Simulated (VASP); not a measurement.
# Mo in VASP: further runs

Mo is run at these levels: PBEsol; tasks: single point.

All numbers are computed with VASP 6.6.1; they aren't measurements. Logs are shortened: lines on timing, memory, paths and dates and some standing lists are left out, and cuts for length are marked.

**1. The cell of the first run**

The cell holds a slab with vacuum, 6 atoms: a = 4.426 Å, b = 4.426 Å, c = 19.725 Å, α = 90.00°, β = 90.00°, γ = 120.00°.

**2. Single point, PBEsol**

Input file INCAR:

```
PREC = Accurate
ENCUT = 400
EDIFF = 1E-6
ISMEAR = 0
SIGMA = 0.1
LREAL = False
LASPH = True
NELM = 120
ALGO = Normal
ISIF = 2
LWAVE = False
LCHARG = True
LDIPOL = True
IDIPOL = 3
DIPOL = 0.5 0.5 0.313
GGA = PS
LELF = True
LVHAR = True
LVACPOTAV = True
NBANDS = 51
GGA_COMPAT = False
NELMDL = -8
```

Input file KPOINTS:

```
Automatic mesh
0
Gamma
  6 6 1
```

Input file POSCAR:

```
Mo
1.0
    4.4256825775      0.0000000000      0.0000000000
   -2.2128412887      3.8327535412      0.0000000000
    0.0000000000      0.0000000000     19.7247696083
Mo
6
Direct
    0.6666666667      0.3333333333      0.2027907083
    0.3333333333      0.6666666667      0.2485904155
    0.0000000000      0.0000000000      0.2943901228
    0.6666666667      0.3333333333      0.3368101117
    0.3333333333      0.6666666667      0.3772266205
    0.0000000000      0.0000000000      0.4169767136
```

Potentials or basis: VASP PAW PBE potentials, release 64 (Mo_sv).

Run with:

```
$ cat potpaw_PBE.64/Mo_sv/POTCAR > POTCAR
$ mpirun -np 1 vasp_std > vasp.out
```

OUTCAR:

```text
PREC = Accurate
   ENCUT = 400
   EDIFF = 1E-6
   ISMEAR = 0
   LREAL = False
   LASPH = True
   NELM = 120
   ISIF = 2
   GGA = PS
   NELMDL = -8

 ion  position               nearest neighbor table
   1  0.667  0.333  0.203-   4 2.64   2 2.71   2 2.71   2 2.71   3 3.13   3 3.13   3 3.13
   2  0.333  0.667  0.249-   5 2.54   1 2.71   1 2.71   3 2.71   1 2.71   3 2.71   3 2.71   4 3.09
                             4 3.09   4 3.09
   3  0.000  0.000  0.294-   6 2.42   4 2.69   4 2.69   4 2.69   2 2.71   2 2.71   2 2.71   5 3.03
                             5 3.03   5 3.03   1 3.13   1 3.13   1 3.13
   4  0.667  0.333  0.337-   1 2.64   5 2.68   5 2.68   5 2.68   3 2.69   3 2.69   3 2.69   6 3.00
                             6 3.00   6 3.00   2 3.09   2 3.09   2 3.09
   5  0.333  0.667  0.377-   2 2.54   6 2.67   6 2.67   6 2.67   4 2.68   4 2.68   4 2.68   3 3.03
                             3 3.03   3 3.03
   6  0.000  0.000  0.417-   3 2.42   5 2.67   5 2.67   5 2.67   4 3.00   4 3.00   4 3.00

  LATTYP: Found a hexagonal cell.
 ALAT       =     4.4256825775
 C/A-ratio  =     4.4568875564

  Lattice vectors:

 A1 = (   4.4256825775,   0.0000000000,   0.0000000000)
 A2 = (  -2.2128412887,   3.8327535412,   0.0000000000)
 A3 = (   0.0000000000,   0.0000000000,  19.7247696083)

Analysis of symmetry for initial positions (statically):
=====================================================================
 Subroutine PRICEL returns:
 Original cell was already a primitive cell.

 Routine SETGRP: Setting up the symmetry group for a
 hexagonal supercell.

 Subroutine GETGRP returns: Found  6 space group operations
 (whereof  6 operations were pure point group operations)
 out of a pool of 24 trial point group operations.

The static configuration has the point symmetry C_3v.

Analysis of symmetry for dynamics (positions and initial velocities):
=====================================================================
 Subroutine PRICEL returns:
 Original cell was already a primitive cell.

 Routine SETGRP: Setting up the symmetry group for a
 hexagonal supercell.

 Subroutine GETGRP returns: Found  6 space group operations
 (whereof  6 operations were pure point group operations)
 out of a pool of 24 trial point group operations.

The dynamic configuration has the point symmetry C_3v.

 Subroutine INISYM returns: Found  6 space group operations
 (whereof  6 operations are pure point group operations),
 and found     1 'primitive' translations

----------------------------------------------------------------------------------------

                                     Primitive cell

  volume of cell :     334.5824

  direct lattice vectors                    reciprocal lattice vectors
     4.425682577  0.000000000  0.000000000     0.225953846  0.130454514  0.000000000
    -2.212841289  3.832753541  0.000000000     0.000000000  0.260909028  0.000000000
     0.000000000  0.000000000 19.724769608     0.000000000  0.000000000  0.050697677

  length of vectors
     4.425682577  4.425682577 19.724769608     0.260909028  0.260909028  0.050697677

  position of ions in fractional coordinates (direct lattice)
     0.666666667  0.333333333  0.202790708
     0.333333333  0.666666667  0.248590415
     0.000000000  0.000000000  0.294390123
     0.666666667  0.333333333  0.336810112
     0.333333333  0.666666667  0.377226620
     0.000000000  0.000000000  0.416976714

  ion indices of the primitive-cell ions
   primitive index   ion index
                 1           1
                 2           2
                 3           3
                 4           4
                 5           5
                 6           6

----------------------------------------------------------------------------------------

 KPOINTS: Automatic mesh

Automatic generation of k-mesh.
 Grid dimensions read from file:
 generate k-points for:    6    6    1

 Generating k-lattice:

  Cartesian coordinates                     Fractional coordinates (reciprocal lattice)
     0.037658974  0.021742419  0.000000000     0.166666667  0.000000000  0.000000000
     0.000000000  0.043484838  0.000000000     0.000000000  0.166666667  0.000000000
     0.000000000  0.000000000  0.050697677     0.000000000  0.000000000  1.000000000

  Length of vectors
     0.043484838  0.043484838  0.050697677

  Shift w.r.t. Gamma in fractional coordinates (k-lattice)
     0.000000000  0.000000000  0.000000000

 Subroutine IBZKPT returns following result:
 ===========================================

 Found      7 irreducible k-points:

 Following reciprocal coordinates:
            Coordinates               Weight
  0.000000  0.000000  0.000000      1.000000
  0.166667  0.000000  0.000000      6.000000
  0.333333  0.000000  0.000000      6.000000
  0.500000  0.000000  0.000000      3.000000
  0.166667  0.166667  0.000000      6.000000
  0.333333  0.166667  0.000000     12.000000
  0.333333  0.333333  0.000000      2.000000
   k-points           NKPTS =      7   k-points in BZ     NKDIM =      7   number of bands    NBANDS=     51
   number of dos      NEDOS =    301   number of ions     NIONS =      6
   total plane-waves  NPLWV = 126000
   dimension x,y,z NGX =    30 NGY =   30 NGZ =  140
   dimension x,y,z NGXF=    60 NGYF=   60 NGZF=  280
   ions per type =               6
   NGX,Y,Z   is equivalent  to a cutoff of  11.27, 11.27, 11.80 a.u.
   NGXF,Y,Z  is equivalent  to a cutoff of  22.54, 22.54, 23.60 a.u.
 SYSTEM =  unknown system
   PREC   = accura    normal or accurate (medium, high low for compatibility)
   ISTART =      0    job   : 0-new  1-cont  2-samecut
   ICHARG =      2    charge: 1-file 2-atom 10-const
   ISPIN  =      1    spin polarized calculation?
   LNONCOLLINEAR =      F non collinear calculations
   LSORBIT =      F    spin-orbit coupling
   LASPH  =      T    aspherical Exc in radial PAW
   ENCUT  =  400.0 eV  29.40 Ry    5.42 a.u.   7.22  7.22 32.17*2*pi/ulx,y,z
   NELM   =    120;   NELMIN=  2; NELMDL= -8     # of ELM steps
   EDIFF  = 0.1E-05   stopping-criterion for ELM
   LREAL  =      F    real-space projection
   EDIFFG = 0.1E-04   stopping-criterion for IOM
   NSW    =      0    number of steps for IOM
   IBRION =     -1    ionic relax: 0-MD 1-quasi-New 2-CG
   NFREE  =      0    steps in history (QN), initial steepest desc. (CG)
   ISIF   =      2    stress and relaxation
   ISYM   =      2    0-nonsym 1-usesym 2-fastsym
   POTIM  = 0.5000    time-step for ionic-motion
   TEBEG  =    0.0;   TEEND  =   0.0 temperature during run
   PSTRESS=    0.0 pullay stress
   NELECT =      84.0000    total number of electrons
   NUPDOWN=      -1.0000    fix difference up-down
   EMIN   =  10.00;   EMAX   =-10.00  energy-range for DOS
   EFERMI =   0.00;   METHOD = LEGACY
   ISMEAR =     0;   SIGMA  =   0.10  broadening in eV -4-tet -1-fermi 0-gaus
   EFERMI_NEDOS =   21; number of points for ismear=-14 and -15
   IALGO  =     38    algorithm
   IMIX   =      4    mixing-type and parameters
     AMIX     =   0.40;   BMIX     =  1.00
     AMIX_MAG =   1.60;   BMIX_MAG =  1.00
  volume/ion in A,a.u.               =      55.76       376.31
  Fermi-wavevector in a.u.,A,eV,Ry     =   1.032762  1.951637 14.511936  1.066597
  Thomas-Fermi vector in A             =   2.166976
   LORBIT       =      0    0 simple, 1 ext, 2 COOP (PROOUT), +10 PAW based schemes
   GGA     = PS    functional components
   LHFCALC =     F    Hartree Fock is set to
   AEXX    =    0.0000 exact exchange contribution
   IVDW    =     0    specifies the selected vdW correction
   LEPSILON=     F    determine dielectric tensor
   LRPA    =     F    only Hartree local field effects (RPA)
 non-spin polarized calculation
 Gauss-broadening in eV      SIGMA  =   0.10
  energy-cutoff  :      400.00
  volume of cell :      334.58
 maximum number of plane-waves:      6123
 NGX is ok and might be reduce to    30

 dipolmoment           0.000000      0.000000     -0.527992 electrons x Angstroem

 number of electron      83.9999988 magnetization

 dipolmoment           0.000000      0.000000      0.019650 electrons x Angstroem

 Free energy of the ion-electron system (eV)
  ---------------------------------------------------
  ext. energy  EPLUGINS =         0.00000000
  ---------------------------------------------------
  free energy    TOTEN  =       -63.14189837 eV

  energy without entropy =      -63.09083849  energy(sigma->0) =      -63.11636843

 E-fermi :   0.7677     XC(G=0):  -4.8947

 val. band max:        0.7615176283   @ k =   0.1667   0.1667   0.0000
 cond. band min:       0.7774370461   @ k =   0.3333   0.0000   0.0000
 fundamental gap:      0.0159194177
 Fermi energy:         0.7677199206

 k-point     1 :       0.0000    0.0000    0.0000
  band No.  band energies     occupation
      1     -60.2945      2.00000
      2     -60.0414      2.00000
      3     -59.9877      2.00000
      4     -59.9599      2.00000
      5     -59.8245      2.00000
      6     -59.7402      2.00000
[... 43 lines left out ...]
     50       2.5439      0.00000
     51       2.9417      0.00000

 k-point     2 :       0.1667    0.0000    0.0000
  band No.  band energies     occupation
      1     -60.2703      2.00000
      2     -60.0371      2.00000
      3     -59.9969      2.00000
      4     -59.9611      2.00000
      5     -59.8311      2.00000
      6     -59.7532      2.00000
[... 43 lines left out ...]
     50       2.5121      0.00000
     51       2.8522      0.00000

 k-point     3 :       0.3333    0.0000    0.0000
  band No.  band energies     occupation
      1     -60.2065      2.00000
      2     -60.0543      2.00000
      3     -60.0120      2.00000
      4     -59.9515      2.00000
      5     -59.8461      2.00000
      6     -59.7820      2.00000
[... 43 lines left out ...]
     50       2.6031      0.00000
     51       2.7921      0.00000

 k-point     4 :       0.5000    0.0000    0.0000
  band No.  band energies     occupation
      1     -60.1378      2.00000
      2     -60.1088      2.00000
      3     -60.0150      2.00000
      4     -59.9366      2.00000
      5     -59.8575      2.00000
      6     -59.7981      2.00000
[... 43 lines left out ...]
     50       2.8550      0.00000
     51       2.9640      0.00000

 k-point     5 :       0.1667    0.1667    0.0000
  band No.  band energies     occupation
      1     -60.2263      2.00000
      2     -60.0399      2.00000
      3     -60.0129      2.00000
      4     -59.9564      2.00000
      5     -59.8418      2.00000
      6     -59.7744      2.00000
[... 43 lines left out ...]
     50       2.3943      0.00000
     51       2.8526      0.00000

 k-point     6 :       0.3333    0.1667    0.0000
  band No.  band energies     occupation
      1     -60.1553      2.00000
      2     -60.0774      2.00000
      3     -60.0287      2.00000
      4     -59.9374      2.00000
      5     -59.8568      2.00000
      6     -59.7982      2.00000
[... 43 lines left out ...]
     50       2.4680      0.00000
     51       2.5478      0.00000

 k-point     7 :       0.3333    0.3333    0.0000
  band No.  band energies     occupation
      1     -60.1055      2.00000
      2     -60.0944      2.00000
      3     -60.0571      2.00000
      4     -59.9259      2.00000
      5     -59.8650      2.00000
      6     -59.8066      2.00000
[... 43 lines left out ...]
     50       2.1650      0.00000
     51       2.4514      0.00000

------------------------ aborting loop because EDIFF is reached ----------------------------------------

  FORCE on cell =-STRESS in cart. coord.  units (eV):
  Direction    XX          YY          ZZ          XY          YZ          ZX
  --------------------------------------------------------------------------------------
  -------------------------------------------------------------------------------------
  Total       -7.0584974     -7.0584974     -2.5094107     -0.0000000      0.0000000     -0.0000000
  in kB      -33.8002373    -33.8002373    -12.0165344     -0.0000000      0.0000000     -0.0000000
  external PRESSURE =     -26.5390030 kB  Pullay stress =       0.0000000 kB

 VOLUME and BASIS-vectors are now :
 -----------------------------------------------------------------------------
  energy-cutoff  :      400.00
  volume of cell :      334.58
      direct lattice vectors                 reciprocal lattice vectors
     4.425682577  0.000000000  0.000000000     0.225953846  0.130454514  0.000000000
    -2.212841289  3.832753541  0.000000000     0.000000000  0.260909028  0.000000000
     0.000000000  0.000000000 19.724769608     0.000000000  0.000000000  0.050697677

 POSITION                                       TOTAL-FORCE (eV/Angst)
 -----------------------------------------------------------------------------------
      2.21284      1.27758      4.00000        -0.000000      0.000000      1.532682
     -0.00000      2.55517      4.90339         0.000000     -0.000000     -0.262173
      0.00000      0.00000      5.80678        -0.000000      0.000000     -1.495011
      2.21284      1.27758      6.64350         0.000000      0.000000     -0.074036
     -0.00000      2.55517      7.44071        -0.000000      0.000000      0.093605
      0.00000      0.00000      8.22477        -0.000000     -0.000000      0.204933
 -----------------------------------------------------------------------------------
    total drift:                               -0.000000     -0.000000      0.000762

  FREE ENERGIE OF THE ION-ELECTRON SYSTEM (eV)
  ---------------------------------------------------
  free  energy   TOTEN  =       -63.1418983740 eV

  energy  without entropy=      -63.0908384915  energy(sigma->0) =      -63.11636843

 vacuum level on the upper side and lower side of the slab         4.714         4.504
```

Wall time 3.7 min (1 thread of Intel Xeon 8481C, shared host); peak memory 0.36 GiB.

Results:

- Free energy: -63.1419 eV
- Largest force: 1.533 eV/Å
- Band gap on the k mesh: zero (bands 42 and 43 overlap by 0.11 eV)

Forces in eV/Å, atoms in the order of the input:
```
Mo   0.000  0.000  1.533
Mo   0.000  0.000 -0.262
Mo   0.000  0.000 -1.495
Mo   0.000  0.000 -0.074
Mo   0.000  0.000  0.094
Mo   0.000  0.000  0.205
```

Caveat: the PAW data sets were made with another functional, which shifts forces and pressure a little.

**3. Single point, PBEsol**

INCAR is that of step 2.

KPOINTS is that of step 2.

Input file POSCAR:

```
Mo
1.0
    4.4256825773      0.0000000000      0.0000000000
   -2.2128412886      3.8327535410      0.0000000000
    0.0000000000      0.0000000000     19.7247696212
Mo
6
Direct
    0.6666666667      0.3333333333      0.2027907082
    0.3333333333      0.6666666667      0.2485904154
    0.0000000000      0.0000000000      0.2943901226
    0.6666666667      0.3333333333      0.3368101106
    0.3333333333      0.6666666667      0.3772266206
    0.0000000000      0.0000000000      0.4169767140
```

Potentials or basis: VASP PAW PBE potentials, release 64 (Mo_sv).

Run with:

```
$ cat potpaw_PBE.64/Mo_sv/POTCAR > POTCAR
$ mpirun -np 1 vasp_std > vasp.out
```

Wall time 3.9 min (1 thread of Intel Xeon 8481C, shared host); peak memory 0.36 GiB.

It converged, with:

- Free energy: -63.1419 eV
- Largest force: 1.533 eV/Å
- Band gap on the k mesh: zero (bands 42 and 43 overlap by 0.11 eV)

Forces in eV/Å, atoms in the order of the input:
```
Mo   0.000  0.000  1.533
Mo   0.000  0.000 -0.262
Mo   0.000  0.000 -1.495
Mo   0.000  0.000 -0.074
Mo   0.000  0.000  0.094
Mo   0.000  0.000  0.205
```

Levels at points of the mesh, in eV from the Fermi level:
```csv
k point,band 39,band 40,band 41,band 42,band 43,band 44,band 45,band 46
"(0.00, 0.00, 0.00)",-1.26,-1.26,-1.26,-0.99,-0.09,1.20,1.20,1.31
"(0.50, 0.00, 0.00)",-1.28,-0.68,-0.38,0.02,0.07,0.23,0.70,1.28
```

Caveat: the PAW data sets were made with another functional, which shifts forces and pressure a little.
